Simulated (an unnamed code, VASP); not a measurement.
**One calculation of CaF2, two programs**

The input POSCAR:

```
CaF2
1.0
    0.0000000000      2.8283766928      2.8283766928
    2.8283766928      0.0000000000      2.8283766928
    2.8283766928      2.8283766928      0.0000000000
Ca F
1 2
Direct
    0.0000000000      0.0000000000      0.0000000000
    0.2500000000      0.2500000000      0.2500000000
    0.7500000000      0.7500000000      0.7500000000
```

Contents of INCAR.step1:

```
  PREC = Accurate
  ENCUT = 520
  EDIFF = 1E-5
  ISMEAR = 0
  SIGMA = 0.01
  LREAL = False
  LASPH = True
  NELM = 120
  ALGO = Normal
  ISIF = 2
  LWAVE = True
  GGA = PE
  NBANDS = 19
  GGA_COMPAT = False
```

The input INCAR.step2:

```
  PREC = Accurate
  ENCUT = 520
  EDIFF = 1E-6
  ISMEAR = 0
  SIGMA = 0.01
  LREAL = False
  LASPH = True
  NELM = 120
  ALGO = Normal
  ISIF = 2
  LWAVE = False
  LCHARG = True
  GGA = PE
  LHFCALC = True
  HFSCREEN = 0.2079
  PRECFOCK = Normal
  LELF = True
  LVHAR = True
  ISTART = 1
  NBANDS = 19
  GGA_COMPAT = False
```

KPOINTS

```
Automatic mesh
0
Gamma
  6 6 6
```

Input for the unnamed code:

```yaml
crystal:
  lattice:
    - [0.0, 2.8283766928, 2.8283766928]
    - [2.8283766928, 0.0, 2.8283766928]
    - [2.8283766928, 2.8283766928, 0.0]
  atoms:
    - { symbol: Ca, position: [0.0, 0.0, 0.0] }
    - { symbol: F, position: [0.25, 0.25, 0.25] }
    - { symbol: F, position: [0.75, 0.75, 0.75] }
kpoints:
  mp_grid: { grid: [6, 6, 6] }
  band_path:
    path:
      - [0.0, 0.0, 0.0]
      - [0.5, 0.0, 0.5]
      - [0.625, 0.25, 0.625]
      - [0.375, 0.375, 0.75]
      - [0.5, 0.5, 0.5]
      - [0.5, 0.25, 0.75]
      - [0.0, 0.5, 0.5]
    npoints: 1
hamiltonian:
  xc: hse06
scf:
  occupations: { method: fixed }
  n_extra_bands: 4
output:
  forces: true
  stress: true
  eigenvalues: true
  write_density: true
  write_potential: true
  elf: true
  volumetric_format: npy
```

Change from the starting cell: hydrostatic strain +4.0%.

Alike in both runs: task single point; functional HSE06; k mesh 6 × 6 × 6; no spin polarisation.

|  | VASP | unnamed code |
| --- | --- | --- |
| version | VASP 6.6.1 | unnamed code |
| potentials or method | VASP PAW PBE potentials, release 64 (Ca_sv, F) | plane waves, PAW |
| plane-wave cutoff (eV) | 520 | 420 |
| occupations | gaussian, width 0.01 eV | fixed |
| valence electrons in the cell | 24 | 24 |

VASP gave:

| Item | Value |
| --- | --- |
| gap on the k mesh at the Fermi level (eV) | 8.70 |
| pressure (GPa) | -6.6 |

**Question.** Estimate the unnamed code's values.

**Answer.** gap on the k mesh at the Fermi level (eV): 8.73; pressure (GPa): -6.8.

The unnamed code's warnings: stress exchange threshold loose, stress scf threshold loose.

Time and hardware:

|  | unnamed code | VASP |
| --- | --- | --- |
| wall time | 14 s | not given |
| run on | 2 threads | 1 core |
| processor | AMD EPYC 7R13 (Zen 3) | Intel Xeon Platinum 8259CL (Skylake/Cascade Lake) |
| GPUs | 1 NVIDIA H100 GPU | none |
| launch command | not recorded | `mpirun -np 1 vasp_std > vasp.out` |

Each run was timed once on a shared host, so it is rough. A run may also have computed things that aren't shown. The unnamed code was a development build. These times show the scale of the cost.
